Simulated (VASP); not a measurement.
# PbF2 (P-3m1) in VASP: a series of runs

Runs on PbF2. Level: PBE. Tasks: single point.

Everything below comes from runs of VASP 6.6.1. Logs are shortened: lines on timing, memory, paths and dates and some standing lists are left out, and cuts for length are marked.

## Step 1: The cell of the first run

The structure is trigonal, space group P-3m1 (No. 164). The conventional cell has a = 4.001 Å, b = 4.001 Å, c = 5.123 Å, α = 90.00°, β = 90.00°, γ = 120.00°. Pb (site symmetry -3m) has 6 F at 2.52 Å within 3.3 Å. F (site symmetry 3m) has 3 Pb at 2.52 Å and 3 F at 3.06 Å within 3.3 Å.

## Step 2: Single point, PBE

INCAR reads:

```
PREC = Accurate
ENCUT = 600
EDIFF = 1E-6
ISMEAR = 1
SIGMA = 0.02
LREAL = False
LASPH = True
NELM = 120
ALGO = Normal
ISIF = 2
LWAVE = False
LCHARG = False
GGA = PE
NBANDS = 21
GGA_COMPAT = False
```

KPOINTS reads:

```
regular mesh
0
Gamma
  6 6 4
```

POSCAR reads:

```
PbF2
1.0
    4.0014386250      0.0000000000      0.0000000000
   -2.0007193125      3.4653475010      0.0000000000
    0.0000000000      0.0000000000      5.1234890932
Pb F
1 2
Direct
    0.0000000000      0.0000000000      0.0000000000
    0.3333333333      0.6666666667      0.1965185730
    0.6666666667      0.3333333333      0.8034814270
```

Potentials or basis: VASP PAW PBE potentials, release 64 (Pb_d, F).

Command:

```
cat potpaw_PBE.64/Pb_d/POTCAR potpaw_PBE.64/F/POTCAR > POTCAR
mpirun -np 1 vasp_std > vasp.out
```

OUTCAR:

```text
PREC = Accurate
   ENCUT = 600
   EDIFF = 1E-6
   ISMEAR = 1
   LREAL = False
   LASPH = True
   NELM = 120
   ISIF = 2
   GGA = PE

 ion  position               nearest neighbor table
   1  0.000  0.000  0.000-   2 2.52   3 2.52   3 2.52   2 2.52   3 2.52   2 2.52
   2  0.333  0.667  0.197-   1 2.52   1 2.52   1 2.52
   3  0.667  0.333  0.803-   1 2.52   1 2.52   1 2.52

  LATTYP: Found a hexagonal cell.
 ALAT       =     4.0014386250
 C/A-ratio  =     1.2804117652

  Lattice vectors:

 A1 = (   4.0014386250,   0.0000000000,   0.0000000000)
 A2 = (  -2.0007193125,   3.4653475010,   0.0000000000)
 A3 = (   0.0000000000,   0.0000000000,   5.1234890932)

Analysis of symmetry for initial positions (statically):
=====================================================================
 Subroutine PRICEL returns:
 Original cell was already a primitive cell.

 Routine SETGRP: Setting up the symmetry group for a
 hexagonal supercell.

 Subroutine GETGRP returns: Found 12 space group operations
 (whereof 12 operations were pure point group operations)
 out of a pool of 24 trial point group operations.

The static configuration has the point symmetry D_3d.

Analysis of symmetry for dynamics (positions and initial velocities):
=====================================================================
 Subroutine PRICEL returns:
 Original cell was already a primitive cell.

 Routine SETGRP: Setting up the symmetry group for a
 hexagonal supercell.

 Subroutine GETGRP returns: Found 12 space group operations
 (whereof 12 operations were pure point group operations)
 out of a pool of 24 trial point group operations.

The dynamic configuration has the point symmetry D_3d.

 Subroutine INISYM returns: Found 12 space group operations
 (whereof 12 operations are pure point group operations),
 and found     1 'primitive' translations

----------------------------------------------------------------------------------------

                                     Primitive cell

  volume of cell :      71.0442

  direct lattice vectors                    reciprocal lattice vectors
     4.001438625  0.000000000  0.000000000     0.249910118  0.144285674  0.000000000
    -2.000719312  3.465347501  0.000000000     0.000000000  0.288571348  0.000000000
     0.000000000  0.000000000  5.123489093     0.000000000  0.000000000  0.195179492

  length of vectors
     4.001438625  4.001438625  5.123489093     0.288571348  0.288571348  0.195179492

  position of ions in fractional coordinates (direct lattice)
     0.000000000  0.000000000  0.000000000
     0.333333333  0.666666667  0.196518573
     0.666666667  0.333333333  0.803481427

  ion indices of the primitive-cell ions
   primitive index   ion index
                 1           1
                 2           2
                 3           3

----------------------------------------------------------------------------------------

 KPOINTS: regular mesh

Automatic generation of k-mesh.
 Grid dimensions read from file:
 generate k-points for:    6    6    4

 Generating k-lattice:

  Cartesian coordinates                     Fractional coordinates (reciprocal lattice)
     0.041651686  0.024047612  0.000000000     0.166666667  0.000000000  0.000000000
     0.000000000  0.048095225  0.000000000     0.000000000  0.166666667  0.000000000
     0.000000000  0.000000000  0.048794873     0.000000000  0.000000000  0.250000000

  Length of vectors
     0.048095225  0.048095225  0.048794873

  Shift w.r.t. Gamma in fractional coordinates (k-lattice)
     0.000000000  0.000000000  0.000000000

 Subroutine IBZKPT returns following result:
 ===========================================

 Found     24 irreducible k-points:

 Following reciprocal coordinates:
            Coordinates               Weight
  0.000000  0.000000  0.000000      1.000000
  0.166667  0.000000  0.000000      6.000000
  0.333333 -0.000000  0.000000      6.000000
  0.500000  0.000000  0.000000      3.000000
  0.166667  0.166667  0.000000      6.000000
  0.333333  0.166667  0.000000     12.000000
[... 16 lines left out ...]
  0.333333  0.166667  0.500000     12.000000
  0.333333  0.333333  0.500000      2.000000
   k-points           NKPTS =     24   k-points in BZ     NKDIM =     24   number of bands    NBANDS=     21
   number of dos      NEDOS =    301   number of ions     NIONS =      3
   total plane-waves  NPLWV =  43008
   dimension x,y,z NGX =    32 NGY =   32 NGZ =   42
   dimension x,y,z NGXF=    64 NGYF=   64 NGZF=   84
   ions per type =               1   2
   NGX,Y,Z   is equivalent  to a cutoff of  13.29, 13.29, 13.63 a.u.
   NGXF,Y,Z  is equivalent  to a cutoff of  26.59, 26.59, 27.26 a.u.
 SYSTEM =  unknown system
   PREC   = accura    normal or accurate (medium, high low for compatibility)
   ISTART =      0    job   : 0-new  1-cont  2-samecut
   ICHARG =      2    charge: 1-file 2-atom 10-const
   ISPIN  =      1    spin polarized calculation?
   LNONCOLLINEAR =      F non collinear calculations
   LSORBIT =      F    spin-orbit coupling
   LASPH  =      T    aspherical Exc in radial PAW
   ENCUT  =  600.0 eV  44.10 Ry    6.64 a.u.   7.99  7.99 10.23*2*pi/ulx,y,z
   NELM   =    120;   NELMIN=  2; NELMDL= -5     # of ELM steps
   EDIFF  = 0.1E-05   stopping-criterion for ELM
   LREAL  =      F    real-space projection
   EDIFFG = 0.1E-04   stopping-criterion for IOM
   NSW    =      0    number of steps for IOM
   IBRION =     -1    ionic relax: 0-MD 1-quasi-New 2-CG
   NFREE  =      0    steps in history (QN), initial steepest desc. (CG)
   ISIF   =      2    stress and relaxation
   ISYM   =      2    0-nonsym 1-usesym 2-fastsym
   POTIM  = 0.5000    time-step for ionic-motion
   TEBEG  =    0.0;   TEEND  =   0.0 temperature during run
   PSTRESS=    0.0 pullay stress
   NELECT =      28.0000    total number of electrons
   NUPDOWN=      -1.0000    fix difference up-down
   EMIN   =  10.00;   EMAX   =-10.00  energy-range for DOS
   EFERMI =   0.00;   METHOD = LEGACY
   ISMEAR =     1;   SIGMA  =   0.02  broadening in eV -4-tet -1-fermi 0-gaus
   EFERMI_NEDOS =   21; number of points for ismear=-14 and -15
   IALGO  =     38    algorithm
   IMIX   =      4    mixing-type and parameters
     AMIX     =   0.40;   BMIX     =  1.00
     AMIX_MAG =   1.60;   BMIX_MAG =  1.00
  volume/ion in A,a.u.               =      23.68       159.81
  Fermi-wavevector in a.u.,A,eV,Ry     =   1.200286  2.268211 19.601716  1.440685
  Thomas-Fermi vector in A             =   2.336126
   LORBIT       =      0    0 simple, 1 ext, 2 COOP (PROOUT), +10 PAW based schemes
   GGA     = PE    functional components
   LHFCALC =     F    Hartree Fock is set to
   AEXX    =    0.0000 exact exchange contribution
   IVDW    =     0    specifies the selected vdW correction
   LEPSILON=     F    determine dielectric tensor
   LRPA    =     F    only Hartree local field effects (RPA)
 non-spin polarized calculation
 Methfessel and Paxton  Order N= 1 SIGMA  =   0.02
  energy-cutoff  :      600.00
  volume of cell :       71.04
 maximum number of plane-waves:      2391
   NGX = 15   NGY = 15   NGZ = 21

 number of electron      28.0000001 magnetization

 Free energy of the ion-electron system (eV)
  ---------------------------------------------------
  ext. energy  EPLUGINS =         0.00000000
  ---------------------------------------------------
  free energy    TOTEN  =       -13.94124893 eV

  energy without entropy =      -13.94132122  energy(sigma->0) =      -13.94127303

 E-fermi :  -0.3685     XC(G=0):  -7.7488

 val. band max:       -0.3801249099   @ k =   0.3333   0.3333   0.5000
 cond. band min:       2.6958359077   @ k =   0.0000   0.0000   0.5000
 fundamental gap:      3.0759608176
 Fermi energy:        -0.3684537177

 k-point     1 :       0.0000    0.0000    0.0000
  band No.  band energies     occupation
      1     -21.1482      2.00000
      2     -20.8173      2.00000
      3     -15.2664      2.00000
      4     -15.2114      2.00000
      5     -15.2114      2.00000
      6     -15.1689      2.00000
[... 13 lines left out ...]
     20      13.8690      0.00000
     21      14.4718      0.00000

 k-point     2 :       0.1667    0.0000    0.0000
  band No.  band energies     occupation
      1     -21.1117      2.00000
      2     -20.8460      2.00000
      3     -15.2625      2.00000
      4     -15.2136      2.00000
      5     -15.1982      2.00000
      6     -15.1479      2.00000
[... 13 lines left out ...]
     20      13.4704      0.00000
     21      14.8147      0.00000

 k-point     3 :       0.3333   -0.0000    0.0000
  band No.  band energies     occupation
      1     -21.0328      2.00000
      2     -20.9070      2.00000
      3     -15.2588      2.00000
      4     -15.2199      2.00000
      5     -15.2011      2.00000
      6     -15.1031      2.00000
[... 13 lines left out ...]
     20      12.1110      0.00000
     21      14.7871      0.00000

 k-point     4 :       0.5000    0.0000    0.0000
  band No.  band energies     occupation
      1     -20.9655      2.00000
      2     -20.9642      2.00000
      3     -15.2601      2.00000
      4     -15.2234      2.00000
      5     -15.2016      2.00000
      6     -15.0802      2.00000
[... 13 lines left out ...]
     20      11.0270      0.00000
     21      14.4528      0.00000

 k-point     5 :       0.1667    0.1667    0.0000
  band No.  band energies     occupation
      1     -21.0547      2.00000
      2     -20.8899      2.00000
      3     -15.2576      2.00000
      4     -15.2119      2.00000
      5     -15.2022      2.00000
      6     -15.1124      2.00000
[... 13 lines left out ...]
     20      12.7042      0.00000
     21      14.3469      0.00000
[... 382 lines left out ...]
     20      12.5845      0.00000
     21      13.6156      0.00000

 k-point    22 :       0.1667    0.1667    0.5000
  band No.  band energies     occupation
      1     -21.0443      2.00000
      2     -20.8996      2.00000
      3     -15.2536      2.00000
      4     -15.2123      2.00000
      5     -15.2027      2.00000
      6     -15.1123      2.00000
[... 13 lines left out ...]
     20      12.1933      0.00000
     21      14.8124      0.00000

 k-point    23 :       0.3333    0.1667    0.5000
  band No.  band energies     occupation
      1     -20.9839      2.00000
      2     -20.9449      2.00000
      3     -15.2506      2.00000
      4     -15.2127      2.00000
      5     -15.2035      2.00000
      6     -15.0727      2.00000
[... 13 lines left out ...]
     20      13.0410      0.00000
     21      14.0746      0.00000

 k-point    24 :       0.3333    0.3333    0.5000
  band No.  band energies     occupation
      1     -20.9617      2.00000
      2     -20.9617      2.00000
      3     -15.2431      2.00000
      4     -15.2053      2.00000
      5     -15.2053      2.00000
      6     -15.0272      2.00000
[... 13 lines left out ...]
     20      13.7643      0.00000
     21      15.3023      0.00000

------------------------ aborting loop because EDIFF is reached ----------------------------------------

  FORCE on cell =-STRESS in cart. coord.  units (eV):
  Direction    XX          YY          ZZ          XY          YZ          ZX
  --------------------------------------------------------------------------------------
  -------------------------------------------------------------------------------------
  Total       -0.4631113     -0.4631113     -0.2225469      0.0000000      0.0000000     -0.0000000
  in kB      -10.4440073    -10.4440073     -5.0188402      0.0000000      0.0000000     -0.0000000
  external PRESSURE =      -8.6356183 kB  Pullay stress =       0.0000000 kB

 VOLUME and BASIS-vectors are now :
 -----------------------------------------------------------------------------
  energy-cutoff  :      600.00
  volume of cell :       71.04
      direct lattice vectors                 reciprocal lattice vectors
     4.001438625  0.000000000  0.000000000     0.249910118  0.144285674  0.000000000
    -2.000719312  3.465347501  0.000000000     0.000000000  0.288571348  0.000000000
     0.000000000  0.000000000  5.123489093     0.000000000  0.000000000  0.195179492

 POSITION                                       TOTAL-FORCE (eV/Angst)
 -----------------------------------------------------------------------------------
      0.00000      0.00000      0.00000        -0.000000      0.000000     -0.000000
     -0.00000      2.31023      1.00686        -0.000000      0.000000     -0.064617
      2.00072      1.15512      4.11663         0.000000     -0.000000      0.064617
 -----------------------------------------------------------------------------------
    total drift:                               -0.000000      0.000000      0.000000

  FREE ENERGIE OF THE ION-ELECTRON SYSTEM (eV)
  ---------------------------------------------------
  free  energy   TOTEN  =       -13.9412489287 eV

  energy  without entropy=      -13.9413212198  energy(sigma->0) =      -13.94127303
```

Run time: 46 s. Hardware: 1 thread of Intel Xeon (Emerald Rapids), shared host; peak memory 0.21 GiB.

What came out:

- Free energy: -13.9412 eV
- Pressure: -0.9 GPa
- Largest force: 0.065 eV/Å
- Band gap on the k mesh: 3.08 eV (least direct gap 4.18 eV)

Forces in eV/Å, atoms in the order of the input:
```
Pb   0.000  0.000  0.000
F    0.000  0.000 -0.065
F    0.000  0.000  0.065
```

Caveat: spin-orbit coupling is left out, which moves the levels of the heavy elements.

## Step 3: Single point, PBE

This run uses another cell than the first one, of 23.33 Å³/atom.

INCAR reads:

```
ALGO = Normal ; EDIFF = 1E-6
ENCUT = 600 ; GGA = PE
GGA_COMPAT = F ; ISIF = 2
ISMEAR = 1 ; LASPH = T
LCHARG = F ; LREAL = F
LWAVE = F ; NBANDS = 21
NELM = 120 ; PREC = Accurate
SIGMA = 0.02
```

KPOINTS reads:

```
k-points
0
Gamma
  6 6 4
```

POSCAR reads:

```
PbF2
1.0
    3.9816291985      0.0000000000      0.0000000000
   -1.9908145992      3.4481920343      0.0000000000
    0.0000000000      0.0000000000      5.0981248704
Pb F
1 2
Direct
    0.0000000000      0.0000000000      0.0000000000
    0.3333333333      0.6666666667      0.1965185730
    0.6666666667      0.3333333333      0.8034814270
```

Potentials or basis: VASP PAW PBE potentials, release 64 (Pb_d, F).

Command:

```
cat potpaw_PBE.64/Pb_d/POTCAR potpaw_PBE.64/F/POTCAR > POTCAR
mpirun -np 1 vasp_std > vasp.out
```

It took 24 s on 1 thread of Intel Xeon 8481C, shared host; peak memory 0.21 GiB.

It converged, with:

```yaml
Free_energy: -13.9432 eV
Pressure: -0.2 GPa
Band_gap_on_the_k_mesh: 3.04 eV (least direct gap 4.20 eV)
```

Forces in eV/Å, atoms in the order of the input:
```
Pb   0.000  0.000  0.000
F    0.000  0.000  0.003
F    0.000  0.000 -0.003
```

Levels at points of the mesh, in eV from the valence-band top:
```tsv
k point	band 11	band 12	band 13	band 14	band 15	band 16	band 17	band 18
(0.00, 0.00, 0.00)	-2.17	-2.17	-1.65	-1.60	4.13	7.50	7.50	7.72
(0.50, 0.00, 0.00)	-2.05	-1.84	-1.71	-0.16	4.53	6.02	7.95	9.21
(0.00, 0.00, 0.50)	-2.14	-2.14	-2.00	-1.16	3.04	7.54	7.54	11.05
(0.50, 0.00, 0.50)	-1.92	-1.89	-1.77	-0.18	4.26	5.64	7.98	9.11
```

Caveat: spin-orbit coupling is left out, which moves the levels of the heavy elements. A k mesh can miss the band edges.
